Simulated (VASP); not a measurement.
# TiH (P6_3/mmc) in VASP: single point with LDA

Aim: the single point of TiH with LDA.

Everything below comes from runs of VASP 6.6.1. Logs are shortened: lines on timing, memory, paths and dates and some standing lists are left out, and cuts for length are marked.

## 1. The cell of the first run

The structure is hexagonal, space group P6_3/mmc (No. 194). The conventional cell has a = 2.803 Å, b = 2.803 Å, c = 5.126 Å, α = 90.00°, β = 90.00°, γ = 120.00°. Within 2.9 Å of Ti (site symmetry -3m) lie 6 H at 2.06 Å and 8 Ti at 2.56 to 2.80 Å. H (site symmetry -6m2) has 6 Ti at 2.06 Å and 6 H at 2.80 Å within 2.9 Å.

## 2. Single point, LDA

INCAR reads:

```
SYSTEM = TiH
ALGO     = Normal         ! electronic algorithm
EDIFF    = 1E-6           ! SCF threshold, eV
ENCUT    = 500            ! plane-wave cutoff, eV
GGA      = CA             ! functional
GGA_COMPAT= .False.      
ISIF     = 2              ! what is computed and relaxed
ISMEAR   = -1             ! smearing method
LASPH    = .True.         ! aspherical terms in the spheres
LCHARG   = .False.        ! write CHGCAR
LREAL    = .False.        ! projectors in reciprocal space
LWAVE    = .False.        ! write WAVECAR
NBANDS   = 21             ! bands
NELM     = 120            ! most SCF steps
PREC     = Accurate       ! precision mode
SIGMA    = 0.02           ! smearing width, eV
```

KPOINTS reads:

```
k-points
0
Gamma
  7 7 4
  0 0 0
```

POSCAR reads:

```
TiH
1.0
    2.8026622472      0.0000000000      0.0000000000
   -1.4013311236      2.4271767043      0.0000000000
    0.0000000000      0.0000000000      5.1262615083
Ti H
2 2
Direct
    0.0000000000      0.0000000000      0.0000000000
    0.0000000000      0.0000000000      0.5000000000
    0.6666666667      0.3333333333      0.7500000000
    0.3333333333      0.6666666667      0.2500000000
```

Potentials or basis: VASP PAW LDA potentials, release 64 (Ti_sv, H).

Run with:

```bash
$ cat potpaw_LDA.64/Ti_sv/POTCAR potpaw_LDA.64/H/POTCAR > POTCAR
$ mpirun -np 1 vasp_std > vasp.out
```

OUTCAR:

```text
SYSTEM = TiH
   EDIFF = 1E-6
   ENCUT = 500
   GGA = CA
   ISIF = 2
   ISMEAR = -1
   LASPH = .True.
   LREAL = .False.
   NELM = 120
   PREC = Accurate

 ion  position               nearest neighbor table
   1  0.000  0.000  0.000-   2 2.56   2 2.56
   2  0.000  0.000  0.500-   1 2.56   1 2.56
   3  0.667  0.333  0.750-
   4  0.333  0.667  0.250-

  LATTYP: Found a hexagonal cell.
 ALAT       =     2.8026622472
 C/A-ratio  =     1.8290685984

  Lattice vectors:

 A1 = (   2.8026622472,   0.0000000000,   0.0000000000)
 A2 = (  -1.4013311236,   2.4271767043,   0.0000000000)
 A3 = (   0.0000000000,   0.0000000000,   5.1262615083)

Analysis of symmetry for initial positions (statically):
=====================================================================
 Subroutine PRICEL returns:
 Original cell was already a primitive cell.

 Routine SETGRP: Setting up the symmetry group for a
 hexagonal supercell.

 Subroutine GETGRP returns: Found 24 space group operations
 (whereof 12 operations were pure point group operations)
 out of a pool of 24 trial point group operations.

The static configuration has the point symmetry D_3d.
 The point group associated with its full space group is D_6h.

Analysis of symmetry for dynamics (positions and initial velocities):
=====================================================================
 Subroutine PRICEL returns:
 Original cell was already a primitive cell.

 Routine SETGRP: Setting up the symmetry group for a
 hexagonal supercell.

 Subroutine GETGRP returns: Found 24 space group operations
 (whereof 12 operations were pure point group operations)
 out of a pool of 24 trial point group operations.

The dynamic configuration has the point symmetry D_3d.
 The point group associated with its full space group is D_6h.

 Subroutine INISYM returns: Found 24 space group operations
 (whereof 12 operations are pure point group operations),
 and found     1 'primitive' translations

----------------------------------------------------------------------------------------

                                     Primitive cell

  volume of cell :      34.8717

  direct lattice vectors                    reciprocal lattice vectors
     2.802662247  0.000000000  0.000000000     0.356803607  0.206000659  0.000000000
    -1.401331124  2.427176704  0.000000000     0.000000000  0.412001318  0.000000000
     0.000000000  0.000000000  5.126261508     0.000000000  0.000000000  0.195073934

  length of vectors
     2.802662247  2.802662247  5.126261508     0.412001318  0.412001318  0.195073934

  position of ions in fractional coordinates (direct lattice)
     0.000000000  0.000000000  0.000000000
     0.000000000  0.000000000  0.500000000
     0.666666667  0.333333333  0.750000000
     0.333333333  0.666666667  0.250000000

  ion indices of the primitive-cell ions
   primitive index   ion index
                 1           1
                 2           2
                 3           3
                 4           4

----------------------------------------------------------------------------------------

 KPOINTS: k-points

Automatic generation of k-mesh.
 Grid dimensions read from file:
 generate k-points for:    7    7    4

 Generating k-lattice:

  Cartesian coordinates                     Fractional coordinates (reciprocal lattice)
     0.050971944  0.029428666  0.000000000     0.142857143  0.000000000  0.000000000
     0.000000000  0.058857331  0.000000000     0.000000000  0.142857143  0.000000000
     0.000000000  0.000000000  0.048768484     0.000000000  0.000000000  0.250000000

  Length of vectors
     0.058857331  0.058857331  0.048768484

  Shift w.r.t. Gamma in fractional coordinates (k-lattice)
     0.000000000  0.000000000  0.000000000

 Subroutine IBZKPT returns following result:
 ===========================================

 Found     24 irreducible k-points:

 Following reciprocal coordinates:
            Coordinates               Weight
  0.000000  0.000000  0.000000      1.000000
  0.142857  0.000000  0.000000      6.000000
  0.285714  0.000000  0.000000      6.000000
  0.428571 -0.000000  0.000000      6.000000
  0.142857  0.142857  0.000000      6.000000
  0.285714  0.142857  0.000000     12.000000
[... 16 lines left out ...]
  0.428571  0.142857  0.500000      6.000000
  0.285714  0.285714  0.500000      6.000000
   k-points           NKPTS =     24   k-points in BZ     NKDIM =     24   number of bands    NBANDS=     21
   number of dos      NEDOS =    301   number of ions     NIONS =      4
   total plane-waves  NPLWV =  16000
   dimension x,y,z NGX =    20 NGY =   20 NGZ =   40
   dimension x,y,z NGXF=    40 NGYF=   40 NGZF=   80
   ions per type =               2   2
   NGX,Y,Z   is equivalent  to a cutoff of  11.86, 11.86, 12.97 a.u.
   NGXF,Y,Z  is equivalent  to a cutoff of  23.73, 23.73, 25.94 a.u.
 SYSTEM =  TiH
   PREC   = accura    normal or accurate (medium, high low for compatibility)
   ISTART =      0    job   : 0-new  1-cont  2-samecut
   ICHARG =      2    charge: 1-file 2-atom 10-const
   ISPIN  =      1    spin polarized calculation?
   LNONCOLLINEAR =      F non collinear calculations
   LSORBIT =      F    spin-orbit coupling
   LASPH  =      T    aspherical Exc in radial PAW
   ENCUT  =  500.0 eV  36.75 Ry    6.06 a.u.   5.11  5.11  9.35*2*pi/ulx,y,z
   NELM   =    120;   NELMIN=  2; NELMDL= -5     # of ELM steps
   EDIFF  = 0.1E-05   stopping-criterion for ELM
   LREAL  =      F    real-space projection
   EDIFFG = 0.1E-04   stopping-criterion for IOM
   NSW    =      0    number of steps for IOM
   IBRION =     -1    ionic relax: 0-MD 1-quasi-New 2-CG
   NFREE  =      0    steps in history (QN), initial steepest desc. (CG)
   ISIF   =      2    stress and relaxation
   ISYM   =      2    0-nonsym 1-usesym 2-fastsym
   POTIM  = 0.5000    time-step for ionic-motion
   TEBEG  =    0.0;   TEEND  =   0.0 temperature during run
   PSTRESS=    0.0 pullay stress
   NELECT =      26.0000    total number of electrons
   NUPDOWN=      -1.0000    fix difference up-down
   EMIN   =  10.00;   EMAX   =-10.00  energy-range for DOS
   EFERMI =   0.00;   METHOD = LEGACY
   ISMEAR =    -1;   SIGMA  =   0.02  broadening in eV -4-tet -1-fermi 0-gaus
   EFERMI_NEDOS =   21; number of points for ismear=-14 and -15
   IALGO  =     38    algorithm
   IMIX   =      4    mixing-type and parameters
     AMIX     =   0.40;   BMIX     =  1.00
     AMIX_MAG =   1.60;   BMIX_MAG =  1.00
  volume/ion in A,a.u.               =       8.72        58.83
  Fermi-wavevector in a.u.,A,eV,Ry     =   1.484482  2.805264 29.982985  2.203687
  Thomas-Fermi vector in A             =   2.598013
   LORBIT       =      0    0 simple, 1 ext, 2 COOP (PROOUT), +10 PAW based schemes
   GGA     = CA    functional components
   LHFCALC =     F    Hartree Fock is set to
   AEXX    =    0.0000 exact exchange contribution
   IVDW    =     0    specifies the selected vdW correction
   LEPSILON=     F    determine dielectric tensor
   LRPA    =     F    only Hartree local field effects (RPA)
 non-spin polarized calculation
  energy-cutoff  :      500.00
  volume of cell :       34.87
 maximum number of plane-waves:       894
   NGX = 11   NGY = 11   NGZ = 19

 number of electron      26.0000015 magnetization

 Free energy of the ion-electron system (eV)
  ---------------------------------------------------
  ext. energy  EPLUGINS =         0.00000000
  ---------------------------------------------------
  free energy    TOTEN  =       -25.19222503 eV

  energy without entropy =      -25.19076092  energy(sigma->0) =      -25.19149297

 E-fermi :   9.2364     XC(G=0): -12.3652

 val. band max:        9.1887744955   @ k =   0.1429   0.0000   0.2500
 cond. band min:       9.3441656559   @ k =   0.2857   0.2857   0.0000
 fundamental gap:      0.1553911604
 Fermi energy:         9.2363906443

 k-point     1 :       0.0000    0.0000    0.0000
  band No.  band energies     occupation
      1     -46.8240      2.00000
      2     -46.6386      2.00000
      3     -24.0703      2.00000
      4     -23.0438      2.00000
      5     -23.0438      2.00000
      6     -22.9322      2.00000
[... 13 lines left out ...]
     20      12.9412      0.00000
     21      16.6684      0.00000

 k-point     2 :       0.1429    0.0000    0.0000
  band No.  band energies     occupation
      1     -46.7973      2.00000
      2     -46.6139      2.00000
      3     -24.0340      2.00000
      4     -23.2053      2.00000
      5     -23.0786      2.00000
      6     -23.0740      2.00000
[... 13 lines left out ...]
     20      12.8719      0.00000
     21      16.6190      0.00000

 k-point     3 :       0.2857    0.0000    0.0000
  band No.  band energies     occupation
      1     -46.7366      2.00000
      2     -46.5582      2.00000
      3     -23.9518      2.00000
      4     -23.5573      2.00000
      5     -23.3855      2.00000
      6     -23.1558      2.00000
[... 13 lines left out ...]
     20      12.7218      0.00000
     21      16.3738      0.00000

 k-point     4 :       0.4286   -0.0000    0.0000
  band No.  band energies     occupation
      1     -46.6874      2.00000
      2     -46.5129      2.00000
      3     -23.8863      2.00000
      4     -23.8284      2.00000
      5     -23.6285      2.00000
      6     -23.2169      2.00000
[... 13 lines left out ...]
     20      13.0535      0.00000
     21      15.2981      0.00000

 k-point     5 :       0.1429    0.1429    0.0000
  band No.  band energies     occupation
      1     -46.7536      2.00000
      2     -46.5737      2.00000
      3     -23.9747      2.00000
      4     -23.4379      2.00000
      5     -23.2797      2.00000
      6     -23.1586      2.00000
[... 13 lines left out ...]
     20      12.7013      0.00000
     21      16.5007      0.00000
[... 382 lines left out ...]
     20      11.6874      0.00000
     21      17.1919      0.00000

 k-point    22 :       0.2857    0.1429    0.5000
  band No.  band energies     occupation
      1     -46.6117      2.00000
      2     -46.6117      2.00000
      3     -23.6120      2.00000
      4     -23.6120      2.00000
      5     -23.3622      2.00000
      6     -23.3622      2.00000
[... 13 lines left out ...]
     20      13.1153      0.00000
     21      16.6956      0.00000

 k-point    23 :       0.4286    0.1429    0.5000
  band No.  band energies     occupation
      1     -46.5880      2.00000
      2     -46.5880      2.00000
      3     -23.7184      2.00000
      4     -23.7184      2.00000
      5     -23.3394      2.00000
      6     -23.3394      2.00000
[... 13 lines left out ...]
     20      13.9537      0.00000
     21      15.7972      0.00000

 k-point    24 :       0.2857    0.2857    0.5000
  band No.  band energies     occupation
      1     -46.5822      2.00000
      2     -46.5822      2.00000
      3     -23.6133      2.00000
      4     -23.6133      2.00000
      5     -23.4093      2.00000
      6     -23.4093      2.00000
[... 13 lines left out ...]
     20      14.4924      0.00000
     21      16.6298      0.00000

------------------------ aborting loop because EDIFF is reached ----------------------------------------

  FORCE on cell =-STRESS in cart. coord.  units (eV):
  Direction    XX          YY          ZZ          XY          YZ          ZX
  --------------------------------------------------------------------------------------
  -------------------------------------------------------------------------------------
  Total        0.1963253      0.1963253     -0.3767536      0.0000000      0.0000000      0.0000000
  in kB        9.0201520      9.0201520    -17.3099187      0.0000000      0.0000000      0.0000000
  external PRESSURE =       0.2434617 kB  Pullay stress =       0.0000000 kB

 VOLUME and BASIS-vectors are now :
 -----------------------------------------------------------------------------
  energy-cutoff  :      500.00
  volume of cell :       34.87
      direct lattice vectors                 reciprocal lattice vectors
     2.802662247  0.000000000  0.000000000     0.356803607  0.206000659  0.000000000
    -1.401331124  2.427176704  0.000000000     0.000000000  0.412001318  0.000000000
     0.000000000  0.000000000  5.126261508     0.000000000  0.000000000  0.195073934

 POSITION                                       TOTAL-FORCE (eV/Angst)
 -----------------------------------------------------------------------------------
      0.00000      0.00000      0.00000        -0.000000      0.000000      0.000000
      0.00000      0.00000      2.56313        -0.000000      0.000000      0.000000
      1.40133      0.80906      3.84470         0.000000     -0.000000     -0.000000
     -0.00000      1.61812      1.28157        -0.000000     -0.000000     -0.000000
 -----------------------------------------------------------------------------------
    total drift:                               -0.000000      0.000000      0.000000

  FREE ENERGIE OF THE ION-ELECTRON SYSTEM (eV)
  ---------------------------------------------------
  free  energy   TOTEN  =       -25.1922250298 eV

  energy  without entropy=      -25.1907609163  energy(sigma->0) =      -25.19149297
```

Wall time 13 s (1 thread of Intel Xeon (Emerald Rapids), shared host); peak memory 0.14 GiB.

Results:

```yaml
Free_energy: -25.1922 eV
Pressure: 0.0 GPa
Band_gap_on_the_k_mesh: zero (bands 13 and 14 overlap by 1.33 eV)
```

Stress tensor (GPa, compression positive):
```
 0.90  0.00  0.00
 0.00  0.90  0.00
 0.00  0.00 -1.73
```

Levels at points of the mesh, in eV from the Fermi level:
| k point | band 9 | band 10 | band 11 | band 12 | band 13 | band 14 | band 15 | band 16 | band 17 | band 18 |
| --- | --- | --- | --- | --- | --- | --- | --- | --- | --- | --- |
| (0.00, 0.00, 0.00) | -9.73 | -5.76 | -2.80 | -1.83 | 0.40 | 0.40 | 1.19 | 1.19 | 1.46 | 1.46 |
| (0.00, 0.00, 0.50) | -8.25 | -8.25 | -1.27 | -1.27 | 0.78 | 0.78 | 0.78 | 0.78 | 2.46 | 2.46 |

Caveat: the k points lie up to 0.37 Å⁻¹ apart, too coarse for converged energies and pressures of a metal.

The gap in the log of VASP goes by the Fermi energy; the results here count the filled bands.